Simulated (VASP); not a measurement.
Here is a VASP 6.6.1 calculation.

The input INCAR:

```
SYSTEM = ZrNF3
PREC = Accurate ; ENCUT = 600
EDIFF = 1E-6 ; ISMEAR = -1
SIGMA = 0.1 ; LREAL = .False.
LASPH = .True. ; NELM = 120
ALGO = Normal ; ISIF = 2
LWAVE = .False. ; LCHARG = .False.
GGA = RE ; NBANDS = 27
GGA_COMPAT = .False.
```

KPOINTS

```
Automatic mesh
0
Gamma
  9 9 9
  0 0 0
```

Contents of POSCAR:

```
ZrNF3
1.0
    2.5684370000      1.4828870000      2.8572510000
   -2.5684370000      1.4828870000      2.8572510000
    0.0000000000     -2.9657740000      2.8572510000
Zr N F
1 1 3
Direct
    0.0000000000      0.0000000000      0.0000000000
    0.4050000000      0.4050000000      0.4050000000
    0.5650000000      0.1720000000      0.5650000000
    0.5650000000      0.5650000000      0.1720000000
    0.1720000000      0.5650000000      0.5650000000
```

Potentials or basis: VASP PAW PBE potentials, release 64 (Zr_sv, N, F).

Launch:

```bash
$ cat potpaw_PBE.64/Zr_sv/POTCAR potpaw_PBE.64/N/POTCAR potpaw_PBE.64/F/POTCAR > POTCAR
$ mpirun -np 1 vasp_std > vasp.out
```

Task: Predict the band gap on the k mesh.

Result: Zero (bands 19 and 20 overlap by 1.14 eV).

Task: Estimate the largest force.

Result: 13.251 eV/Å.

Task: Predict the pressure.

Result: 55.8 GPa.

Forces in eV/Å, atoms in the order of the input:
```
Zr    0.000   0.000  -0.022
N     0.000   0.000 -13.221
F    10.821  -6.247   4.414
F     0.000  12.495   4.414
F   -10.821  -6.247   4.414
```

Caveat: the standard files for N, O and F lose accuracy on very short bonds; the stress differs along the axes, from 16 to 76 GPa; the PAW data sets were made with another functional, which shifts forces and pressure a little.

The revPBE single point behind this (5 atoms in its input) took 2.2 min (wall time) on one MPI rank of Intel Xeon (Emerald Rapids). The host was shared, so the time is rough.
